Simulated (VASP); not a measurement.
# C (Fd-3m) in VASP: single point with LDA

Aim: the single point of C with LDA.

Everything below comes from runs of VASP 6.6.1. Logs are shortened: lines on timing, memory, paths and dates and some standing lists are left out, and cuts for length are marked.

### 1 The cell of the first run

The structure is cubic, space group Fd-3m (No. 227). Conventional cell: a = 3.532 Å, b = 3.532 Å, c = 3.532 Å, α = 90.00°, β = 90.00°, γ = 90.00°. C (site symmetry -43m) has 4 C at 1.53 Å within 2.0 Å.

### 2 Single point, LDA (5.51 Å³/atom)

Contents of POSCAR:

```
C
1.0
    0.0000000000      1.7658694851      1.7658694851
    1.7658694851      0.0000000000      1.7658694851
    1.7658694851      1.7658694851      0.0000000000
C
2
Direct
   -0.1250000000     -0.1250000000     -0.1250000000
    0.1250000000      0.1250000000      0.1250000000
```

Contents of INCAR.step1:

```
SYSTEM = C
  PREC = Accurate
  ENCUT = 1000
  EDIFF = 1E-6
  ISMEAR = -1
  SIGMA = 0.08
  LREAL = .False.
  LASPH = .True.
  NELM = 120
  ALGO = Normal
  ISIF = 2
  LWAVE = .False.
  LCHARG = .True.
  GGA = CA
  NBANDS = 11
  GGA_COMPAT = .False.
  NEDOS = 2001
  LORBIT = 11
```

Contents of KPOINTS.step1:

```
regular mesh
0
Gamma
  20 20 20
  0 0 0
```

Contents of INCAR.step2:

```
SYSTEM = C
  PREC = Accurate
  ENCUT = 1000
  EDIFF = 1E-6
  ISMEAR = -5
  SIGMA = 0.08
  LREAL = .False.
  LASPH = .True.
  NELM = 120
  ALGO = Normal
  ISIF = 2
  LWAVE = .False.
  LCHARG = .False.
  GGA = CA
  LORBIT = 11
  NEDOS = 2001
  ICHARG = 11
  GGA_COMPAT = .False.
```

Contents of KPOINTS.step2:

```
regular mesh
0
Gamma
  30 30 30
  0 0 0
```

Potentials or basis: VASP PAW LDA potentials, release 64 (C_h).

Started as:

```bash
$ cat potpaw_LDA.64/C_h/POTCAR > POTCAR
$ cp INCAR.step1 INCAR
$ cp KPOINTS.step1 KPOINTS
$ mpirun -np 1 vasp_std > vasp.out
$ cp INCAR.step2 INCAR
$ cp KPOINTS.step2 KPOINTS
$ mpirun -np 1 vasp_std > vasp.out
```

OUTCAR:

```text
SYSTEM = C
   PREC = Accurate
   ENCUT = 1000
   EDIFF = 1E-6
   ISMEAR = -5
   LREAL = .False.
   LASPH = .True.
   NELM = 120
   ISIF = 2
   GGA = CA
   LORBIT = 11
   ICHARG = 11

 ion  position               nearest neighbor table
   1  0.875  0.875  0.875-
   2  0.125  0.125  0.125-

  LATTYP: Found a face centered cubic cell.
 ALAT       =     3.5317389702

  Lattice vectors:

 A1 = (   0.0000000000,   1.7658694851,   1.7658694851)
 A2 = (   1.7658694851,   0.0000000000,   1.7658694851)
 A3 = (   1.7658694851,   1.7658694851,   0.0000000000)

Analysis of symmetry for initial positions (statically):
=====================================================================
 Subroutine PRICEL returns:
 Original cell was already a primitive cell.

 Routine SETGRP: Setting up the symmetry group for a
 face centered cubic supercell.

 Subroutine GETGRP returns: Found 48 space group operations
 (whereof 12 operations were pure point group operations)
 out of a pool of 48 trial point group operations.

The static configuration has the point symmetry D_3d.
 The point group associated with its full space group is O_h .

Analysis of symmetry for dynamics (positions and initial velocities):
=====================================================================
 Subroutine PRICEL returns:
 Original cell was already a primitive cell.

 Routine SETGRP: Setting up the symmetry group for a
 face centered cubic supercell.

 Subroutine GETGRP returns: Found 48 space group operations
 (whereof 12 operations were pure point group operations)
 out of a pool of 48 trial point group operations.

The dynamic configuration has the point symmetry D_3d.
 The point group associated with its full space group is O_h .

 Subroutine INISYM returns: Found 48 space group operations
 (whereof 12 operations are pure point group operations),
 and found     1 'primitive' translations

----------------------------------------------------------------------------------------

                                     Primitive cell

  volume of cell :      11.0130

  direct lattice vectors                    reciprocal lattice vectors
     0.000000000  1.765869485  1.765869485    -0.283146634  0.283146634  0.283146634
     1.765869485  0.000000000  1.765869485     0.283146634 -0.283146634  0.283146634
     1.765869485  1.765869485  0.000000000     0.283146634  0.283146634 -0.283146634

  length of vectors
     2.497316575  2.497316575  2.497316575     0.490424355  0.490424355  0.490424355

  position of ions in fractional coordinates (direct lattice)
     0.875000000  0.875000000  0.875000000
     0.125000000  0.125000000  0.125000000

  ion indices of the primitive-cell ions
   primitive index   ion index
                 1           1
                 2           2

----------------------------------------------------------------------------------------

 KPOINTS: regular mesh

Automatic generation of k-mesh.
 Grid dimensions read from file:
 generate k-points for:   30   30   30

 Generating k-lattice:

  Cartesian coordinates                     Fractional coordinates (reciprocal lattice)
    -0.009438221  0.009438221  0.009438221     0.033333333  0.000000000  0.000000000
     0.009438221 -0.009438221  0.009438221     0.000000000  0.033333333  0.000000000
     0.009438221  0.009438221 -0.009438221     0.000000000  0.000000000  0.033333333

  Length of vectors
     0.016347479  0.016347479  0.016347479

  Shift w.r.t. Gamma in fractional coordinates (k-lattice)
     0.000000000  0.000000000  0.000000000

 TETIRR: Found   3593 inequivalent tetrahedra from   162000

 Subroutine IBZKPT returns following result:
 ===========================================

 Found    752 irreducible k-points:

 Following reciprocal coordinates:
            Coordinates               Weight
  0.000000  0.000000  0.000000      1.000000
  0.033333  0.000000  0.000000      8.000000
  0.066667  0.000000  0.000000      8.000000
  0.100000  0.000000  0.000000      8.000000
  0.133333  0.000000  0.000000      8.000000
  0.166667  0.000000  0.000000      8.000000
[... 16 lines left out ...]
  0.233333  0.033333  0.000000     24.000000
  0.266667  0.033333  0.000000     24.000000
 [... further k-points ...]
   k-points           NKPTS =    752   k-points in BZ     NKDIM =    752   number of bands    NBANDS=      8
   number of dos      NEDOS =   2001   number of ions     NIONS =      2
   total plane-waves  NPLWV =  21952
   dimension x,y,z NGX =    28 NGY =   28 NGZ =   28
   dimension x,y,z NGXF=    56 NGYF=   56 NGZF=   56
   ions per type =               2
   NGX,Y,Z   is equivalent  to a cutoff of  18.64, 18.64, 18.64 a.u.
   NGXF,Y,Z  is equivalent  to a cutoff of  37.28, 37.28, 37.28 a.u.
 SYSTEM =  C
   PREC   = accura    normal or accurate (medium, high low for compatibility)
   ISTART =      0    job   : 0-new  1-cont  2-samecut
   ICHARG =     11    charge: 1-file 2-atom 10-const
   ISPIN  =      1    spin polarized calculation?
   LNONCOLLINEAR =      F non collinear calculations
   LSORBIT =      F    spin-orbit coupling
   LASPH  =      T    aspherical Exc in radial PAW
   ENCUT  = 1000.0 eV  73.50 Ry    8.57 a.u.   6.44  6.44  6.44*2*pi/ulx,y,z
   NELM   =    120;   NELMIN=  2; NELMDL=  0     # of ELM steps
   EDIFF  = 0.1E-05   stopping-criterion for ELM
   LREAL  =      F    real-space projection
   EDIFFG = 0.1E-04   stopping-criterion for IOM
   NSW    =      0    number of steps for IOM
   IBRION =     -1    ionic relax: 0-MD 1-quasi-New 2-CG
   NFREE  =      0    steps in history (QN), initial steepest desc. (CG)
   ISIF   =      2    stress and relaxation
   ISYM   =      2    0-nonsym 1-usesym 2-fastsym
   POTIM  = 0.5000    time-step for ionic-motion
   TEBEG  =    0.0;   TEEND  =   0.0 temperature during run
   PSTRESS=    0.0 pullay stress
   NELECT =       8.0000    total number of electrons
   NUPDOWN=      -1.0000    fix difference up-down
   EMIN   =  10.00;   EMAX   =-10.00  energy-range for DOS
   EFERMI =   0.00;   METHOD = LEGACY
   ISMEAR =    -5;   SIGMA  =   0.08  broadening in eV -4-tet -1-fermi 0-gaus
   EFERMI_NEDOS =   21; number of points for ismear=-14 and -15
   IALGO  =     38    algorithm
   IMIX   =      4    mixing-type and parameters
     AMIX     =   0.40;   BMIX     =  1.00
     AMIX_MAG =   1.60;   BMIX_MAG =  1.00
  volume/ion in A,a.u.               =       5.51        37.16
  Fermi-wavevector in a.u.,A,eV,Ry     =   1.471644  2.781005 29.466646  2.165737
  Thomas-Fermi vector in A             =   2.586755
   LORBIT       =     11    0 simple, 1 ext, 2 COOP (PROOUT), +10 PAW based schemes
   GGA     = CA    functional components
   LHFCALC =     F    Hartree Fock is set to
   AEXX    =    0.0000 exact exchange contribution
   IVDW    =     0    specifies the selected vdW correction
   LEPSILON=     F    determine dielectric tensor
   LRPA    =     F    only Hartree local field effects (RPA)
 non-spin polarized calculation
 Fermi weights with tetrahedron method with Bloechl corrections
  energy-cutoff  :     1000.00
  volume of cell :       11.01
 maximum number of plane-waves:       817
 NGX is ok and might be reduce to    28

 number of electron       8.0000000 magnetization

 Free energy of the ion-electron system (eV)
  ---------------------------------------------------
  ext. energy  EPLUGINS =         0.00000000
  ---------------------------------------------------
  free energy    TOTEN  =       -20.26688508 eV

  energy without entropy =      -20.26688508  energy(sigma->0) =      -20.26688508

 E-fermi :  11.3408     XC(G=0): -13.7973

 val. band max:       11.3383377214   @ k =   0.0000   0.0000   0.0000
 cond. band min:      15.5086427520   @ k =   0.3667   0.3667   0.0000
 fundamental gap:      4.1703050306
 Fermi energy:        11.3407667273

 k-point     1 :       0.0000    0.0000    0.0000
  band No.  band energies     occupation
      1     -10.3798      2.00000
      2      11.3383      2.00000
      3      11.3383      2.00000
      4      11.3383      2.00000
      5      16.9652      0.00000
      6      16.9652      0.00000
      7      16.9652      0.00000
      8      25.5701      0.00000

 k-point     2 :       0.0333    0.0000    0.0000
  band No.  band energies     occupation
      1     -10.3486      2.00000
      2      11.1123      2.00000
      3      11.2804      2.00000
      4      11.2804      2.00000
      5      17.0405      0.00000
      6      17.0405      0.00000
      7      17.1120      0.00000
      8      25.5874      0.00000

 k-point     3 :       0.0667    0.0000    0.0000
  band No.  band energies     occupation
      1     -10.2545      2.00000
      2      10.5033      2.00000
      3      11.1179      2.00000
      4      11.1179      2.00000
      5      17.2526      0.00000
      6      17.2526      0.00000
      7      17.4857      0.00000
      8      25.6393      0.00000
[... 210 lines left out ...]
 k-point    23 :       0.2333    0.0333    0.0000
  band No.  band energies     occupation
      1      -8.9674      2.00000
      2       5.6369      2.00000
      3       9.4474      2.00000
      4       9.9447      2.00000
      5      18.5861      0.00000
      6      19.3558      0.00000
      7      19.6643      0.00000
      8      26.1486      0.00000

 k-point    24 :       0.2667    0.0333    0.0000
  band No.  band energies     occupation
      1      -8.5254      2.00000
      2       4.4836      2.00000
      3       9.1856      2.00000
      4       9.6495      2.00000
      5      18.9092      0.00000
      6      19.6350      0.00000
      7      19.9631      0.00000
      8      26.3030      0.00000

 [... further k-points ...]

------------------------ aborting loop because EDIFF is reached ----------------------------------------

  FORCE on cell =-STRESS in cart. coord.  units (eV):
  Direction    XX          YY          ZZ          XY          YZ          ZX
  --------------------------------------------------------------------------------------
  -------------------------------------------------------------------------------------
  Total        0.0734944      0.0734944      0.0734944      0.0000000      0.0000000     -0.0000000
  in kB       10.6920086     10.6920086     10.6920086      0.0000000      0.0000000     -0.0000000
  external PRESSURE =      10.6920086 kB  Pullay stress =       0.0000000 kB

 VOLUME and BASIS-vectors are now :
 -----------------------------------------------------------------------------
  energy-cutoff  :     1000.00
  volume of cell :       11.01
      direct lattice vectors                 reciprocal lattice vectors
     0.000000000  1.765869485  1.765869485    -0.283146634  0.283146634  0.283146634
     1.765869485  0.000000000  1.765869485     0.283146634 -0.283146634  0.283146634
     1.765869485  1.765869485  0.000000000     0.283146634  0.283146634 -0.283146634

 POSITION                                       TOTAL-FORCE (eV/Angst)
 -----------------------------------------------------------------------------------
      3.09027      3.09027      3.09027         0.000000      0.000000      0.000000
      0.44147      0.44147      0.44147        -0.000000     -0.000000     -0.000000
 -----------------------------------------------------------------------------------
    total drift:                                0.000000     -0.000000     -0.000000

  FREE ENERGIE OF THE ION-ELECTRON SYSTEM (eV)
  ---------------------------------------------------
  free  energy   TOTEN  =       -20.2668850777 eV

  energy  without entropy=      -20.2668850777  energy(sigma->0) =      -20.26688508

 total charge

# of ion       s       p       d       tot
------------------------------------------
    1        0.438   1.044   0.000   1.482
    2        0.438   1.044   0.000   1.482
--------------------------------------------------
tot          0.875   2.089   0.000   2.964
```

It took 85 s on 1 thread of Intel Xeon 6975P-C (Granite Rapids), shared host; peak memory 0.25 GiB.

Results:

| Item | Value |
| --- | --- |
| Valence electrons inside the program's atomic spheres | C 1.48 |
